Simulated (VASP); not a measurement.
# Pb8S7O (a cell with a defect) in VASP: relaxation of the atoms with r2SCAN

Aim: the relaxation of the atoms of Pb8S7O (a cell with a defect) with r2SCAN.

All numbers are computed with VASP 6.6.1; they aren't measurements. Logs are shortened: lines on timing, memory, paths and dates and some standing lists are left out, and cuts for length are marked.

**1. The cell of the first run**

The cell holds a defect, 16 atoms: a = 8.388 Å, b = 8.388 Å, c = 8.388 Å, α = 60.00°, β = 60.00°, γ = 60.00°.

**2. Relaxation of the atoms, r2SCAN**

POSCAR reads:

```
Pb8S7O
1.0
    0.0000000000      5.9315000000      5.9315000000
    5.9315000000      0.0000000000      5.9315000000
    5.9315000000      5.9315000000      0.0000000000
Pb O S
8 1 7
Direct
    0.0000000000      0.0000000000      0.0000000000
    0.0000000000      0.0000000000      0.5000000000
    0.0000000000      0.5000000000      0.0000000000
    0.0000000000      0.5000000000      0.5000000000
    0.5000000000      0.0000000000      0.0000000000
    0.5000000000      0.0000000000      0.5000000000
    0.5000000000      0.5000000000      0.0000000000
    0.5000000000      0.5000000000      0.5000000000
    0.2500000000      0.2500000000      0.2500000000
    0.2500000000      0.2500000000      0.7500000000
    0.2500000000      0.7500000000      0.2500000000
    0.2500000000      0.7500000000      0.7500000000
    0.7500000000      0.2500000000      0.2500000000
    0.7500000000      0.2500000000      0.7500000000
    0.7500000000      0.7500000000      0.2500000000
    0.7500000000      0.7500000000      0.7500000000
```

INCAR.step1 reads:

```
SYSTEM = Pb8S7O
PREC = Accurate
ENCUT = 580
ISMEAR = 0
SIGMA = 0.05
LREAL = .FALSE.
LASPH = .TRUE.
NELM = 120
GGA = PE
ALGO = Normal
EDIFF = 1E-5
LWAVE = .TRUE.
LCHARG = .FALSE.
GGA_COMPAT = .FALSE.
IBRION = 2
EDIFFG = -0.01
NELMIN = 4
NSW = 100
KPAR = 2
NCORE = 2
```

INCAR.step2 reads:

```
SYSTEM = Pb8S7O
PREC = Accurate
ENCUT = 580
EDIFF = 1E-7
ISMEAR = 0
SIGMA = 0.05
LREAL = .FALSE.
LASPH = .TRUE.
NELM = 120
ALGO = Normal
ISIF = 2
LWAVE = .FALSE.
LCHARG = .FALSE.
METAGGA = R2SCAN
LMIXTAU = .TRUE.
IBRION = 2
NSW = 45
EDIFFG = -0.03
ISTART = 1
GGA_COMPAT = .FALSE.
NELMIN = 4
KPAR = 2
NCORE = 2
```

KPOINTS reads:

```
regular mesh
0
G
  2 2 2
  0 0 0
```

Potentials or basis: VASP PAW PBE potentials, release 64 (Pb_d, O, S).

Run with:

```sh
$ cat potpaw_PBE.64/Pb_d/POTCAR potpaw_PBE.64/O/POTCAR potpaw_PBE.64/S/POTCAR > POTCAR
$ cp INCAR.step1 INCAR
$ mpirun -np 4 vasp_std > vasp.out
$ cp INCAR.step2 INCAR
$ mpirun -np 4 vasp_std > vasp.out
```

OUTCAR:

```text
SYSTEM = Pb8S7O
   PREC = Accurate
   ENCUT = 580
   EDIFF = 1E-7
   ISMEAR = 0
   LREAL = .FALSE.
   LASPH = .TRUE.
   NELM = 120
   ISIF = 2
   METAGGA = R2SCAN
   IBRION = 2
   NSW = 45
   EDIFFG = -0.03
   ISTART = 1
   NELMIN = 4

 ion  position               nearest neighbor table
   1  0.000  0.000  0.000-  10 2.97  11 2.97  12 2.97  13 2.97  14 2.97  15 2.97
   2  0.000  0.000  0.500-   9 2.97  11 2.97  12 2.97  13 2.97  14 2.97  16 2.97
   3  0.000  0.500  0.000-   9 2.97  10 2.97  12 2.97  13 2.97  15 2.97  16 2.97
   4  0.000  0.500  0.500-   9 2.97  10 2.97  11 2.97  14 2.97  15 2.97  16 2.97
   5  0.500  0.000  0.000-   9 2.97  10 2.97  11 2.97  14 2.97  15 2.97  16 2.97
   6  0.500  0.000  0.500-   9 2.97  10 2.97  12 2.97  13 2.97  15 2.97  16 2.97
[... 8 lines left out ...]
  15  0.750  0.750  0.250-   1 2.97   3 2.97   4 2.97   5 2.97   6 2.97   8 2.97
  16  0.750  0.750  0.750-   2 2.97   3 2.97   4 2.97   5 2.97   6 2.97   7 2.97

  LATTYP: Found a face centered cubic cell.
 ALAT       =    11.8630000000

  Lattice vectors:

 A1 = (   0.0000000000,   5.9315000000,   5.9315000000)
 A2 = (   5.9315000000,   0.0000000000,   5.9315000000)
 A3 = (   5.9315000000,   5.9315000000,   0.0000000000)

Analysis of symmetry for initial positions (statically):
=====================================================================
 Subroutine PRICEL returns:
 Original cell was already a primitive cell.

 Routine SETGRP: Setting up the symmetry group for a
 face centered cubic supercell.

 Subroutine GETGRP returns: Found 48 space group operations
 (whereof 24 operations were pure point group operations)
 out of a pool of 48 trial point group operations.

The static configuration has the point symmetry T_d .
 The point group associated with its full space group is O_h .

Analysis of symmetry for dynamics (positions and initial velocities):
=====================================================================
 Subroutine PRICEL returns:
 Original cell was already a primitive cell.

 Routine SETGRP: Setting up the symmetry group for a
 face centered cubic supercell.

 Subroutine GETGRP returns: Found 48 space group operations
 (whereof 24 operations were pure point group operations)
 out of a pool of 48 trial point group operations.

The dynamic configuration has the point symmetry T_d .
 The point group associated with its full space group is O_h .

 Subroutine INISYM returns: Found 48 space group operations
 (whereof 24 operations are pure point group operations),
 and found     1 'primitive' translations

----------------------------------------------------------------------------------------

                                     Primitive cell

  volume of cell :     417.3723

  direct lattice vectors                    reciprocal lattice vectors
     0.000000000  5.931500000  5.931500000    -0.084295709  0.084295709  0.084295709
     5.931500000  0.000000000  5.931500000     0.084295709 -0.084295709  0.084295709
     5.931500000  5.931500000  0.000000000     0.084295709  0.084295709 -0.084295709

  length of vectors
     8.388407745  8.388407745  8.388407745     0.146004451  0.146004451  0.146004451

  position of ions in fractional coordinates (direct lattice)
     0.000000000  0.000000000  0.000000000
     0.000000000  0.000000000  0.500000000
     0.000000000  0.500000000  0.000000000
     0.000000000  0.500000000  0.500000000
     0.500000000  0.000000000  0.000000000
     0.500000000  0.000000000  0.500000000
[... 8 lines left out ...]
     0.750000000  0.750000000  0.250000000
     0.750000000  0.750000000  0.750000000

  ion indices of the primitive-cell ions
   primitive index   ion index
                 1           1
                 2           2
                 3           3
                 4           4
                 5           5
                 6           6
[... 8 lines left out ...]
                15          15
                16          16

----------------------------------------------------------------------------------------

 KPOINTS: regular mesh

Automatic generation of k-mesh.
 Grid dimensions read from file:
 generate k-points for:    2    2    2

 Generating k-lattice:

  Cartesian coordinates                     Fractional coordinates (reciprocal lattice)
    -0.042147855  0.042147855  0.042147855     0.500000000  0.000000000  0.000000000
     0.042147855 -0.042147855  0.042147855     0.000000000  0.500000000  0.000000000
     0.042147855  0.042147855 -0.042147855     0.000000000  0.000000000  0.500000000

  Length of vectors
     0.073002226  0.073002226  0.073002226

  Shift w.r.t. Gamma in fractional coordinates (k-lattice)
     0.000000000  0.000000000  0.000000000

 Subroutine IBZKPT returns following result:
 ===========================================

 Found      3 irreducible k-points:

 Following reciprocal coordinates:
            Coordinates               Weight
  0.000000  0.000000  0.000000      1.000000
  0.500000  0.000000  0.000000      4.000000
  0.500000  0.500000  0.000000      3.000000
   k-points           NKPTS =      3   k-points in BZ     NKDIM =      3   number of bands    NBANDS=     96
   number of dos      NEDOS =    301   number of ions     NIONS =     16
   total plane-waves  NPLWV = 343000
   dimension x,y,z NGX =    70 NGY =   70 NGZ =   70
   dimension x,y,z NGXF=   140 NGYF=  140 NGZF=  140
   ions per type =               8   1   7
   NGX,Y,Z   is equivalent  to a cutoff of  13.87, 13.87, 13.87 a.u.
   NGXF,Y,Z  is equivalent  to a cutoff of  27.75, 27.75, 27.75 a.u.
 SYSTEM =  Pb8S7O
   PREC   = accura    normal or accurate (medium, high low for compatibility)
   ISTART =      1    job   : 0-new  1-cont  2-samecut
   ICHARG =      0    charge: 1-file 2-atom 10-const
   ISPIN  =      1    spin polarized calculation?
   LNONCOLLINEAR =      F non collinear calculations
   LSORBIT =      F    spin-orbit coupling
   LASPH  =      T    aspherical Exc in radial PAW
   ENCUT  =  580.0 eV  42.63 Ry    6.53 a.u.  16.47 16.47 16.47*2*pi/ulx,y,z
   NELM   =    120;   NELMIN=  4; NELMDL=  0     # of ELM steps
   EDIFF  = 0.1E-06   stopping-criterion for ELM
   LREAL  =      F    real-space projection
   EDIFFG = -.3E-01   stopping-criterion for IOM
   NSW    =     45    number of steps for IOM
   IBRION =      2    ionic relax: 0-MD 1-quasi-New 2-CG
   NFREE  =      1    steps in history (QN), initial steepest desc. (CG)
   ISIF   =      2    stress and relaxation
   ISYM   =      2    0-nonsym 1-usesym 2-fastsym
   POTIM  = 0.5000    time-step for ionic-motion
   TEBEG  =    0.0;   TEEND  =   0.0 temperature during run
   PSTRESS=    0.0 pullay stress
   NELECT =     160.0000    total number of electrons
   NUPDOWN=      -1.0000    fix difference up-down
   EMIN   =  10.00;   EMAX   =-10.00  energy-range for DOS
   EFERMI =   0.00;   METHOD = LEGACY
   ISMEAR =     0;   SIGMA  =   0.05  broadening in eV -4-tet -1-fermi 0-gaus
   EFERMI_NEDOS =   21; number of points for ismear=-14 and -15
   IALGO  =     38    algorithm
   IMIX   =      4    mixing-type and parameters
     AMIX     =   0.40;   BMIX     =  1.00
     AMIX_MAG =   1.60;   BMIX_MAG =  1.00
  volume/ion in A,a.u.               =      26.09       176.04
  Fermi-wavevector in a.u.,A,eV,Ry     =   1.189251  2.247359 19.242973  1.414319
  Thomas-Fermi vector in A             =   2.325363
   LORBIT       =      0    0 simple, 1 ext, 2 COOP (PROOUT), +10 PAW based schemes
   METAGGA = R2SCAN    functional components
   LHFCALC =     F    Hartree Fock is set to
   AEXX    =    0.0000 exact exchange contribution
   IVDW    =     0    specifies the selected vdW correction
   LEPSILON=     F    determine dielectric tensor
   LRPA    =     F    only Hartree local field effects (RPA)
 conjugate gradient relaxation of ions
 non-spin polarized calculation
 Gauss-broadening in eV      SIGMA  =   0.05
  energy-cutoff  :      580.00
  volume of cell :      417.37
 maximum number of plane-waves:     13323
 NGX is ok and might be reduce to    70
   NGX = 33   NGY = 33   NGZ = 33

--------------------------------------- Ionic step        1  -------------------------------------------

 number of electron     160.0000005 magnetization

 Free energy of the ion-electron system (eV)
  ---------------------------------------------------
  ext. energy  EPLUGINS =         0.00000000
  ---------------------------------------------------
  free energy    TOTEN  =      -522.26694808 eV

  energy without entropy =     -522.26478275  energy(sigma->0) =     -522.26586541

------------------------ aborting loop because EDIFF is reached ----------------------------------------

  FORCE on cell =-STRESS in cart. coord.  units (eV):
  Direction    XX          YY          ZZ          XY          YZ          ZX
  --------------------------------------------------------------------------------------
  -------------------------------------------------------------------------------------
  Total       -1.8451929     -1.8451929     -1.8451929      0.0000000      0.0000000      0.0000000
  in kB       -7.0831878     -7.0831878     -7.0831878      0.0000000      0.0000000      0.0000000
  external PRESSURE =      -7.0831878 kB  Pullay stress =       0.0000000 kB
[... 85 lines left out ...]
  energy  without entropy=     -522.4678384864  energy(sigma->0) =     -522.46945471

--------------------------------------- Ionic step        3  -------------------------------------------

 number of electron     160.0000014 magnetization

 Free energy of the ion-electron system (eV)
  ---------------------------------------------------
  ext. energy  EPLUGINS =         0.00000000
  ---------------------------------------------------
  free energy    TOTEN  =      -522.65756357 eV

  energy without entropy =     -522.65341808  energy(sigma->0) =     -522.65549082

 E-fermi :   5.3880     XC(G=0): -10.1400

 val. band max:        5.3515628655   @ k =   0.0000   0.0000   0.0000
 cond. band min:       5.4244561334   @ k =   0.0000   0.0000   0.0000
 fundamental gap:      0.0728932679
 Fermi energy:         5.3880095002

 k-point     1 :       0.0000    0.0000    0.0000
  band No.  band energies     occupation
      1     -12.5694      2.00000
      2     -12.2977      2.00000
      3     -12.2977      2.00000
      4     -12.1705      2.00000
      5     -12.1705      2.00000
      6     -12.1705      2.00000
[... 274 lines left out ...]
     91       8.3726      0.00000
     92       8.7617      0.00000
 [bands above 92 left out]

------------------------ aborting loop because EDIFF is reached ----------------------------------------

  FORCE on cell =-STRESS in cart. coord.  units (eV):
  Direction    XX          YY          ZZ          XY          YZ          ZX
  --------------------------------------------------------------------------------------
  -------------------------------------------------------------------------------------
  Total       -3.1194497     -3.1194497     -3.1194497      0.0000000      0.0000000      0.0000000
  in kB      -11.9747092    -11.9747092    -11.9747092      0.0000000      0.0000000      0.0000000
  external PRESSURE =     -11.9747092 kB  Pullay stress =       0.0000000 kB
[... 31 lines left out ...]
  FREE ENERGIE OF THE ION-ELECTRON SYSTEM (eV)
  ---------------------------------------------------
  free  energy   TOTEN  =      -522.6575635657 eV

  energy  without entropy=     -522.6534180758  energy(sigma->0) =     -522.65549082

 reached required accuracy - stopping structural energy minimisation
```

Run time: 49 min. Hardware: 4 MPI ranks of Intel Xeon Platinum 8259CL at 2.50GHz (Skylake/Cascade Lake), shared host; peak memory 0.61 GiB.

What came out:

* Free energy: -522.6576 eV
* Energy gained by relaxing: 24.4 meV/atom
* Ionic steps: 3
* Pressure after relaxing: -1.2 GPa
* Largest force after relaxing: 0.019 eV/Å
* Band gap on the k mesh: 0.07 eV

Forces in eV/Å, atoms in the order of the input:
```
Pb   0.000  0.000  0.000
Pb   0.000  0.000  0.019
Pb   0.000  0.019  0.000
Pb  -0.019  0.000  0.000
Pb   0.019  0.000  0.000
Pb   0.000 -0.019  0.000
Pb   0.000  0.000 -0.019
Pb   0.000  0.000  0.000
O    0.000  0.000  0.000
S    0.000  0.000  0.000
S    0.000  0.000  0.000
S    0.000  0.000  0.000
S    0.000  0.000  0.000
S    0.000  0.000  0.000
S    0.000  0.000  0.000
S    0.000  0.000  0.000
```

The path:
| step | energy change (eV) | largest force (eV/Å) | pressure (GPa) |
| --- | --- | --- | --- |
| 1 | 0.0000 | 0.9150 | -0.71 |
| 2 | -0.2041 | 0.6277 | -0.92 |
| 3 | -0.3906 | 0.0186 | -1.20 |

Final structure:
```
Pb O S
1.0
     0.00000    5.93150    5.93150
     5.93150    0.00000    5.93150
     5.93150    5.93150    0.00000
Pb O S
8 1 7
Cartesian
  0.0000 0.0000 0.0000
  2.9657 2.9657 0.1406
  2.9657 0.1406 2.9657
  5.7909 2.9657 2.9657
  0.1406 2.9657 2.9657
  2.9657 5.7909 2.9657
  2.9657 2.9657 5.7909
  5.9315 5.9315 5.9315
  2.9657 2.9657 2.9657
  5.9315 5.9315 2.9657
  5.9315 2.9657 5.9315
  8.8972 5.9315 5.9315
  2.9657 5.9315 5.9315
  5.9315 8.8972 5.9315
  5.9315 5.9315 8.8972
  8.8972 8.8972 8.8972
```

Caveat: the k points lie up to 0.46 Å⁻¹ apart; the PAW data sets were made with another functional, which shifts forces and pressure a little; spin-orbit coupling is left out, which moves the levels of the heavy elements.
